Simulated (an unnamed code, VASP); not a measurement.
One calculation of CrCuO2, two programs

The input INCAR:

```
PREC     = Accurate       # precision mode
ENCUT    = 600            # plane-wave cutoff, eV
EDIFF    = 1E-6           # SCF threshold, eV
ISMEAR   = -1             # smearing method
SIGMA    = 0.08           # smearing width, eV
LREAL    = False          # projectors in reciprocal space
LASPH    = True           # aspherical terms in the spheres
NELM     = 200            # most SCF steps
ALGO     = Normal         # electronic algorithm
ISIF     = 2              # what is computed and relaxed
LWAVE    = False          # write WAVECAR
LCHARG   = True           # write CHGCAR
ISPIN    = 2              # spin polarisation
MAGMOM   = 3 0 0 0        # initial moments
LORBIT   = 11             # projections on sites
LMAXMIX  = 4              # l up to which the mixer works
GGA      = PS             # functional
LELF     = True           # ELF
LVHAR    = True         
NBANDS   = 30             # bands
GGA_COMPAT= False
```

File KPOINTS:

```
Automatic mesh
0
Gamma
  11 11 11
```

File POSCAR:

```
CrCuO2
1.0
    1.3915365743      0.8034040158      5.3351439252
   -1.3915365743      0.8034040158      5.3351439252
    0.0000000000     -1.6068080315      5.3351439252
Cr Cu O
1 1 2
Direct
    0.5000000000      0.5000000000      0.5000000000
    0.0000000000      0.0000000000      0.0000000000
    0.1079200000      0.1079200000      0.1079200000
    0.8920800000      0.8920800000      0.8920800000
```

Input for the unnamed code:

```yaml
crystal:
  lattice:
    - [1.3915365743, 0.8034040158, 5.3351439252]
    - [-1.3915365743, 0.8034040158, 5.3351439252]
    - [0.0, -1.6068080315, 5.3351439252]
  atoms:
    - { symbol: Cr, position: [0.5, 0.5, 0.5], spin: 3.0 }
    - { symbol: Cu, position: [0.0, 0.0, 0.0] }
    - { symbol: O, position: [0.10792, 0.10792, 0.10792] }
    - { symbol: O, position: [0.89208, 0.89208, 0.89208] }
magnetization:
  spin_polarized: true
kpoints:
  mp_grid: { grid: [11, 11, 11] }
scf:
  occupations: { method: fermi_dirac, width: 0.08 }
  lower_state_search: "off"
hamiltonian:
  xc: pbesol
  pseudopotentials: { kind: all_electron, lapw: { basis_error: 0.001 } }
output:
  forces: true
  stress: true
  eigenvalues: false
  populations: true
```

Change from the starting cell: volume scaled by 0.82, LAPW.

Alike in both runs: task single point; functional PBEsol; k mesh 11 × 11 × 11; occupations fermi-dirac, width 0.08 eV; collinear spin.

```csv
,VASP,unnamed code
version,VASP 6.6.1,unnamed code
potentials or method,"VASP PAW PBE potentials, release 64 (Cr_pv, Cu, O), cutoff 600 eV","all-electron LAPW, scalar-relativistic"
```

VASP gave:

```
pressure (GPa)                                                : 52.7
traceless stress, the component that is largest in VASP (GPa) : 13.99
rms of the force components (eV/Å)                            : 0.266
net moment per atom (μB)                                      : 0.75
size of the moment on the site where the two differ most (μB) : 2.70
```

Task: Which values does the unnamed code return?

Result: Pressure (GPa): 51.6; traceless stress, the component that is largest in VASP (GPa): 13.14; rms of the force components (eV/Å): 0.273; net moment per atom (μB): 0.75; size of the moment on the site where the two differ most (μB): 2.40.

VASP's potentials were made for PBE, not for PBEsol. Site moments also hang on the region over which each program counts them. Atom by atom the forces differ by 0.007 eV/Å (rms over components). Both programs put the cell under a high pressure, so it lies far from rest at this level. The unnamed code ran all-electron here, and VASP with PAW potentials.

Time and hardware:

|  | unnamed code | VASP |
| --- | --- | --- |
| wall time | 288 s | not given |
| run on | 2 threads | 1 core |
| processor | Arm Neoverse N1 | virtual AMD Turin |
| launch command | `dft run input.yaml --threads 2 --pin off --max-ram 6144MiB --backend cpu --events-out ev --progress --plain --runs-dir out` | `mpirun -np 1 vasp_std > vasp.out` |

Each run was timed once on a shared host, so it is rough. A run may also have computed things that aren't shown. The unnamed code was a development build.
